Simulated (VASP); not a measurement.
# Ni (Fm-3m) in VASP: notebook, part 2 of 2

VASP 6.6.1. Earlier steps stand in the parts before.

## 3. Single point, r2SCAN

This run uses another cell than the first one, of 10.52 Å³/atom, 0.966 times its volume.

File POSCAR:

```
Ni
1.0
    0.0000000000      1.7392116818      1.7392116818
    1.7392116818      0.0000000000      1.7392116818
    1.7392116818      1.7392116818      0.0000000000
Ni
1
Direct
    0.0000000000      0.0000000000      0.0000000000
```

File INCAR.step1:

```
SYSTEM = Ni
ALGO = Normal
EDIFF = 1E-4
ENCUT = 520
GGA = PE
ISMEAR = 0
LASPH = .TRUE.
LCHARG = .FALSE.
LREAL = .FALSE.
LWAVE = .TRUE.
NBANDS = 11
NELM = 80
PREC = Accurate
SIGMA = 0.05
```

File INCAR.step2:

```
SYSTEM = Ni
ALGO = Normal
EDIFF = 1E-6
ENCUT = 520
ISIF = 2
ISMEAR = 0
ISTART = 1
LASPH = .TRUE.
LCHARG = .FALSE.
LMIXTAU = .TRUE.
LREAL = .FALSE.
LWAVE = .FALSE.
METAGGA = R2SCAN
NBANDS = 11
NELM = 80
PREC = Accurate
SIGMA = 0.05
```

File KPOINTS:

```
k-points
0
G
  22 22 22
  0 0 0
```

Potentials or basis: VASP PAW PBE potentials, release 64 (Ni).

Launch:

```sh
> cat potpaw_PBE.64/Ni/POTCAR > POTCAR
> cp INCAR.step1 INCAR
> mpirun -np 1 vasp_std > vasp.out
> cp INCAR.step2 INCAR
> mpirun -np 1 vasp_std > vasp.out
```

OUTCAR:

```text
SYSTEM = Ni
   EDIFF = 1E-6
   ENCUT = 520
   ISIF = 2
   ISMEAR = 0
   ISTART = 1
   LASPH = .TRUE.
   LREAL = .FALSE.
   METAGGA = R2SCAN
   NELM = 80
   PREC = Accurate

 ion  position               nearest neighbor table
   1  0.000  0.000  0.000-

  LATTYP: Found a face centered cubic cell.
 ALAT       =     3.4784233636

  Lattice vectors:

 A1 = (   0.0000000000,   1.7392116818,   1.7392116818)
 A2 = (   1.7392116818,   0.0000000000,   1.7392116818)
 A3 = (   1.7392116818,   1.7392116818,   0.0000000000)

Analysis of symmetry for initial positions (statically):
=====================================================================
 Subroutine PRICEL returns:
 Original cell was already a primitive cell.

 Routine SETGRP: Setting up the symmetry group for a
 face centered cubic supercell.

 Subroutine GETGRP returns: Found 48 space group operations
 (whereof 48 operations were pure point group operations)
 out of a pool of 48 trial point group operations.

The static configuration has the point symmetry O_h .

Analysis of symmetry for dynamics (positions and initial velocities):
=====================================================================
 Subroutine PRICEL returns:
 Original cell was already a primitive cell.

 Routine SETGRP: Setting up the symmetry group for a
 face centered cubic supercell.

 Subroutine GETGRP returns: Found 48 space group operations
 (whereof 48 operations were pure point group operations)
 out of a pool of 48 trial point group operations.

The dynamic configuration has the point symmetry O_h .

 Subroutine INISYM returns: Found 48 space group operations
 (whereof 48 operations are pure point group operations),
 and found     1 'primitive' translations

----------------------------------------------------------------------------------------

[... 108 lines left out ...]
   IMIX   =      4    mixing-type and parameters
     AMIX     =   0.40;   BMIX     =  1.00
     AMIX_MAG =   1.60;   BMIX_MAG =  1.00
  volume/ion in A,a.u.               =      10.52        71.00
  Fermi-wavevector in a.u.,A,eV,Ry     =   1.609579  3.041664 35.249234  2.590746
  Thomas-Fermi vector in A             =   2.705267
   LORBIT       =      0    0 simple, 1 ext, 2 COOP (PROOUT), +10 PAW based schemes
   METAGGA = R2SCAN    functional components
   LHFCALC =     F    Hartree Fock is set to
   AEXX    =    0.0000 exact exchange contribution
   IVDW    =     0    specifies the selected vdW correction
   LEPSILON=     F    determine dielectric tensor
   LRPA    =     F    only Hartree local field effects (RPA)
 non-spin polarized calculation
 Gauss-broadening in eV      SIGMA  =   0.05
  energy-cutoff  :      520.00
  volume of cell :       10.52
 maximum number of plane-waves:       296
   NGX =  9   NGY =  9   NGZ =  9

 number of electron      10.0000000 magnetization

 Free energy of the ion-electron system (eV)
  ---------------------------------------------------
  ext. energy  EPLUGINS =         0.00000000
  ---------------------------------------------------
  free energy    TOTEN  =       -11.82584840 eV

  energy without entropy =      -11.82046654  energy(sigma->0) =      -11.82315747

 E-fermi :   9.4228     XC(G=0): -14.5843

 val. band max:        9.4227317364   @ k =  -0.4091   0.3636   0.0000
 cond. band min:       9.4257189862   @ k =  -0.3636   0.0455   0.0000
 fundamental gap:      0.0029872498
 Fermi energy:         9.4228096161

 k-point     1 :       0.0000    0.0000    0.0000
  band No.  band energies     occupation
      1       0.0517      2.00000
      2       7.4805      2.00000
      3       7.4805      2.00000
      4       7.4805      2.00000
      5       8.5688      2.00000
      6       8.5688      2.00000
      7      34.5068      0.00000
      8      39.0949      0.00000
      9      39.0949      0.00000
     10      39.0951      0.00000
     11      41.9570      0.00000
[... 309 lines left out ...]
 k-point    24 :      -0.4545    0.0455    0.0000
  band No.  band energies     occupation
      1       4.7489      2.00000
      2       7.3442      2.00000
      3       7.4136      2.00000
      4       8.6345      2.00000
      5       9.3714      1.85378
      6       9.9578      0.00000
      7      16.3080      0.00000
      8      32.5431      0.00000
      9      35.1632      0.00000
     10      35.8562      0.00000
     11      39.3112      0.00000

 [... further k-points ...]
[... 5 lines left out ...]
  --------------------------------------------------------------------------------------
  -------------------------------------------------------------------------------------
  Total       -0.1508254     -0.1508254     -0.1508254      0.0000000      0.0000000      0.0000000
  in kB      -22.9666487    -22.9666487    -22.9666487      0.0000000      0.0000000      0.0000000
  external PRESSURE =     -22.9666487 kB  Pullay stress =       0.0000000 kB

 VOLUME and BASIS-vectors are now :
 -----------------------------------------------------------------------------
  energy-cutoff  :      520.00
  volume of cell :       10.52
      direct lattice vectors                 reciprocal lattice vectors
     0.000000000  1.739211682  1.739211682    -0.287486569  0.287486569  0.287486569
     1.739211682  0.000000000  1.739211682     0.287486569 -0.287486569  0.287486569
     1.739211682  1.739211682  0.000000000     0.287486569  0.287486569 -0.287486569

 POSITION                                       TOTAL-FORCE (eV/Angst)
 -----------------------------------------------------------------------------------
      0.00000      0.00000      0.00000        -0.000000      0.000000      0.000000
 -----------------------------------------------------------------------------------
    total drift:                                0.000000     -0.000000      0.000000

  FREE ENERGIE OF THE ION-ELECTRON SYSTEM (eV)
  ---------------------------------------------------
  free  energy   TOTEN  =       -11.8258483976 eV

  energy  without entropy=      -11.8204665353  energy(sigma->0) =      -11.82315747
```

OUTCAR.step1:

```text
SYSTEM = Ni
   EDIFF = 1E-4
   ENCUT = 520
   GGA = PE
   ISMEAR = 0
   LASPH = .TRUE.
[... 553 lines left out ...]
 -----------------------------------------------------------------------------------
      0.00000      0.00000      0.00000         0.000000      0.000000     -0.000000
 -----------------------------------------------------------------------------------
    total drift:                                0.000000     -0.000000     -0.000000

  FREE ENERGIE OF THE ION-ELECTRON SYSTEM (eV)
  ---------------------------------------------------
  free  energy   TOTEN  =        -5.4084582013 eV

  energy  without entropy=       -5.4026745816  energy(sigma->0) =       -5.40556639
```

OSZICAR.step1:

```text
N       E                     dE             d eps       ncg     rms          rms(c)
DAV:   1     0.285029525009E+02    0.28503E+02   -0.49587E+03  7468   0.125E+03
DAV:   2    -0.554283950072E+01   -0.34046E+02   -0.32218E+02  7492   0.172E+02
DAV:   3    -0.644887217880E+01   -0.90603E+00   -0.89931E+00  8118   0.327E+01
DAV:   4    -0.645634214284E+01   -0.74700E-02   -0.74666E-02  8099   0.266E+00
DAV:   5    -0.645649922841E+01   -0.15709E-03   -0.15708E-03  8078   0.360E-01    0.100E+01
DAV:   6    -0.573575232828E+01    0.72075E+00   -0.14661E+01  8748   0.538E+01    0.565E+00
DAV:   7    -0.542880409136E+01    0.30695E+00   -0.25275E+00  8674   0.207E+01    0.183E+00
DAV:   8    -0.541024789156E+01    0.18556E-01   -0.30583E-02 10252   0.177E+00    0.496E-01
DAV:   9    -0.540844215335E+01    0.18057E-02   -0.19481E-03 10550   0.303E-01    0.714E-02
DAV:  10    -0.540845820129E+01   -0.16048E-04   -0.17635E-05  4256   0.443E-02
   1 F= -.54084582E+01 E0= -.54055664E+01  d E =-.578362E-02
```

It took 52 s on 1 thread of Intel Xeon 6975P-C (Granite Rapids), shared host; peak memory 0.15 GiB.

Results:

```
Free energy            : -11.8258 eV
Pressure               : -2.3 GPa
Band gap on the k mesh : zero (band 5 reaches 9.65 eV, above the bottom of band 6 at 8.52 eV)
```

Caveat: the PAW data sets were made with another functional, which shifts forces and pressure a little; the run has no spin polarisation. Spin polarisation is off, so any magnetic state and its effect on volume and gap are missing.

## 4. Single point, r2SCAN, collinear spin, ferromagnetic start (volume scaled by 0.960)

File POSCAR:

```
Ni
1.0
    0.0000000000      1.7157059398      1.7157059398
    1.7157059398      0.0000000000      1.7157059398
    1.7157059398      1.7157059398      0.0000000000
Ni
1
Direct
    0.0000000000      0.0000000000      0.0000000000
```

File INCAR.step1:

```
PREC = Accurate
ENCUT = 520
ISMEAR = 0
SIGMA = 0.05
LREAL = F
LASPH = T
NELM = 150
ISPIN = 2
MAGMOM = 0.88
LMAXMIX = 4
NBANDS = 15
GGA = PE
ALGO = Normal
EDIFF = 1E-4
LWAVE = T
LCHARG = F
```

File INCAR.step2:

```
PREC = Accurate
ENCUT = 520
EDIFF = 1E-7
ISMEAR = 0
SIGMA = 0.05
LREAL = F
LASPH = T
NELM = 150
ALGO = Normal
ISIF = 2
LWAVE = F
LCHARG = T
ISPIN = 2
MAGMOM = 0.88
LORBIT = 11
LMAXMIX = 4
METAGGA = R2SCAN
LMIXTAU = T
LELF = T
LVHAR = T
NBANDS = 15
ISTART = 1
```

File KPOINTS:

```
regular mesh
0
Gamma
  22 22 22
```

Launch:

```sh
> cat potpaw_PBE.64/Ni/POTCAR > POTCAR
> cp INCAR.step1 INCAR
> mpirun -np 1 vasp_std > vasp.out
> cp INCAR.step2 INCAR
> mpirun -np 1 vasp_std > vasp.out
```

Run time: 2.8 min. Hardware: 1 thread of Intel Xeon 6975P-C (Granite Rapids), shared host; peak memory 0.18 GiB.

It converged, with:

* Free energy: -11.9309 eV
* Pressure: 9.8 GPa
* Net moment: 0.69 μB per cell
* Site moments: Ni +0.71 μB
* Valence electrons inside the program's atomic spheres: Ni 9.49

Levels at points of the mesh, in eV from the Fermi level:
Spin up:
| k point | band 3 | band 4 | band 5 | band 6 | band 7 | band 8 |
| --- | --- | --- | --- | --- | --- | --- |
| (0.00, 0.00, 0.00) | -3.12 | -3.12 | -1.71 | -1.71 | 25.18 | 29.94 |
| (0.50, 0.00, 0.00) | -3.06 | -1.02 | -1.02 | -0.56 | 6.21 | 23.58 |
| (0.50, 0.50, 0.00) | -0.92 | -0.92 | -0.92 | 2.53 | 10.03 | 16.14 |
Spin down:
```tsv
k point	band 1	band 2	band 3	band 4	band 5	band 6	band 7	band 8
(0.00, 0.00, 0.00)	-10.20	-1.85	-1.85	-1.85	-0.98	-0.98	24.94	30.04
(0.50, 0.00, 0.00)	-5.07	-2.18	-2.18	-0.77	0.17	0.17	6.89	23.48
(0.50, 0.50, 0.00)	-5.14	-4.13	-0.15	0.55	0.55	2.29	10.37	16.20
```

Caveat: the cell differs from its parent crystal (volume scaled by 0.960); the PAW data sets were made with another functional, which shifts forces and pressure a little.

## 5. Single point, r2SCAN, collinear spin, ferromagnetic start (volume scaled by 0.980)

File POSCAR:

```
Ni
1.0
    0.0000000000      1.7275387685      1.7275387685
    1.7275387685      0.0000000000      1.7275387685
    1.7275387685      1.7275387685      0.0000000000
Ni
1
Direct
    0.0000000000      0.0000000000      0.0000000000
```

File INCAR.step1:

```
PREC = Accurate
ENCUT = 520
ISMEAR = 0
SIGMA = 0.05
LREAL = False
LASPH = True
NELM = 150
ISPIN = 2
MAGMOM = 0.9
LMAXMIX = 4
NBANDS = 15
GGA = PE
ALGO = Normal
EDIFF = 1E-4
LWAVE = True
LCHARG = False
```

File INCAR.step2:

```
PREC = Accurate
ENCUT = 520
EDIFF = 1E-6
ISMEAR = 0
SIGMA = 0.05
LREAL = False
LASPH = True
NELM = 150
ALGO = Normal
ISIF = 2
LWAVE = False
LCHARG = False
ISPIN = 2
MAGMOM = 0.9
LORBIT = 11
LMAXMIX = 4
METAGGA = R2SCAN
LMIXTAU = True
NBANDS = 15
ISTART = 1
```

File KPOINTS:

```
Automatic mesh
0
Gamma
  22 22 22
```

Potentials or basis: VASP PAW PBE potentials, release 64 (Ni).

Launch:

```sh
> cat potpaw_PBE.64/Ni/POTCAR > POTCAR
> cp INCAR.step1 INCAR
> mpirun -np 1 vasp_std > vasp.out
> cp INCAR.step2 INCAR
> mpirun -np 1 vasp_std > vasp.out
```

OUTCAR:

```text
PREC = Accurate
   ENCUT = 520
   EDIFF = 1E-6
   ISMEAR = 0
   LREAL = False
   LASPH = True
   NELM = 150
   ISIF = 2
   ISPIN = 2
   LORBIT = 11
   METAGGA = R2SCAN
   ISTART = 1

 ion  position               nearest neighbor table
   1  0.000  0.000  0.000-

  LATTYP: Found a face centered cubic cell.
 ALAT       =     3.4550775370

  Lattice vectors:

 A1 = (   0.0000000000,   1.7275387685,   1.7275387685)
 A2 = (   1.7275387685,   0.0000000000,   1.7275387685)
[... 1072 lines left out ...]
  -------------------------------------------------------------------------------------
  Total        0.3122505      0.3122505      0.3122505      0.0000000     -0.0000000     -0.0000000
  in kB       48.5177088     48.5177088     48.5177088      0.0000000     -0.0000000     -0.0000000
  external PRESSURE =      48.5177088 kB  Pullay stress =       0.0000000 kB

 VOLUME and BASIS-vectors are now :
 -----------------------------------------------------------------------------
  energy-cutoff  :      520.00
  volume of cell :       10.31
      direct lattice vectors                 reciprocal lattice vectors
     0.000000000  1.727538769  1.727538769    -0.289429105  0.289429105  0.289429105
     1.727538769  0.000000000  1.727538769     0.289429105 -0.289429105  0.289429105
     1.727538769  1.727538769  0.000000000     0.289429105  0.289429105 -0.289429105

 POSITION                                       TOTAL-FORCE (eV/Angst)
 -----------------------------------------------------------------------------------
      0.00000      0.00000      0.00000         0.000000      0.000000      0.000000
 -----------------------------------------------------------------------------------
    total drift:                                0.000000     -0.000000     -0.000000

  FREE ENERGIE OF THE ION-ELECTRON SYSTEM (eV)
  ---------------------------------------------------
  free  energy   TOTEN  =       -11.9403484181 eV

  energy  without entropy=      -11.9386137034  energy(sigma->0) =      -11.93948106

 total charge

# of ion       s       p       d       tot
------------------------------------------
    1        0.537   0.569   8.340   9.447

 magnetization (x)

# of ion       s       p       d       tot
------------------------------------------
    1       -0.010  -0.042   0.776   0.724
```

OUTCAR.step1:

```text
PREC = Accurate
   ENCUT = 520
   ISMEAR = 0
   LREAL = False
   LASPH = True
   NELM = 150
[... 1101 lines left out ...]

 POSITION                                       TOTAL-FORCE (eV/Angst)
 -----------------------------------------------------------------------------------
      0.00000      0.00000      0.00000         0.000000      0.000000     -0.000000
 -----------------------------------------------------------------------------------
    total drift:                                0.000000     -0.000000     -0.000000

  FREE ENERGIE OF THE ION-ELECTRON SYSTEM (eV)
  ---------------------------------------------------
  free  energy   TOTEN  =        -5.4507956217 eV

  energy  without entropy=       -5.4490752240  energy(sigma->0) =       -5.44993542
```

OSZICAR.step1:

```text
N       E                     dE             d eps       ncg     rms          rms(c)
DAV:   1     0.329536812704E+02    0.32954E+02   -0.42135E+03 20946   0.871E+02
DAV:   2    -0.508484086693E+01   -0.38039E+02   -0.35300E+02 22340   0.164E+02
DAV:   3    -0.646793284888E+01   -0.13831E+01   -0.13698E+01 24013   0.306E+01
DAV:   4    -0.647555663176E+01   -0.76238E-02   -0.76228E-02 24397   0.217E+00
DAV:   5    -0.647563566851E+01   -0.79037E-04   -0.79035E-04 24475   0.197E-01    0.104E+01
DAV:   6    -0.573670458004E+01    0.73893E+00   -0.12318E+01 28599   0.392E+01    0.547E+00
DAV:   7    -0.546999321867E+01    0.26671E+00   -0.19407E+00 25632   0.140E+01    0.214E+00
DAV:   8    -0.545339945255E+01    0.16594E-01   -0.24255E-02 26169   0.111E+00    0.971E-01
DAV:   9    -0.545118050839E+01    0.22189E-02   -0.18857E-03 31864   0.268E-01    0.250E-01
DAV:  10    -0.545082065592E+01    0.35985E-03   -0.29185E-04 22454   0.917E-02    0.489E-02
DAV:  11    -0.545079562174E+01    0.25034E-04   -0.53287E-05 19906   0.480E-02
   1 F= -.54507956E+01 E0= -.54499354E+01  d E =-.172040E-02  mag=     0.6392
```

Run time: 2.4 min. Hardware: 1 thread of Intel Xeon 6975P-C (Granite Rapids), shared host; peak memory 0.18 GiB.

Results:

```
Free energy                                           : -11.9403 eV
Pressure                                              : 4.9 GPa
Net moment                                            : 0.71 μB per cell
Site moments                                          : Ni +0.72 μB
Valence electrons inside the program's atomic spheres : Ni 9.45
```

Caveat: the cell differs from its parent crystal (volume scaled by 0.980); the PAW data sets were made with another functional, which shifts forces and pressure a little.

## 6. Overview

| level | spin | cell | k mesh | gap on the mesh (eV) | pressure (GPa) | moment (μB) |
| --- | --- | --- | --- | --- | --- | --- |
| PBE | collinear, ferromagnetic start | a = 2.488 Å, angles 60.0°, 1 atom | 10 × 10 × 10 | none | 0.4 | 0.73 |
| r2SCAN | off | a = 2.460 Å, angles 60.0°, 1 atom | 22 × 22 × 22 | none | -2.3 | - |
| r2SCAN | collinear, ferromagnetic start | a = 2.426 Å, angles 60.0°, 1 atom | 22 × 22 × 22 | none | 9.8 | 0.69 |
| r2SCAN | collinear, ferromagnetic start | a = 2.443 Å, angles 60.0°, 1 atom | 22 × 22 × 22 | none | 4.9 | 0.71 |

Alike in all rows: task single point; potentials or basis VASP PAW PBE potentials, release 64 (Ni); cutoff (eV) 520; smearing gaussian 0.05 eV.

Caveats: the PAW data sets were made with another functional, which shifts forces and pressure a little (some runs).

Absolute energies hang on the potentials; compare differences alone.
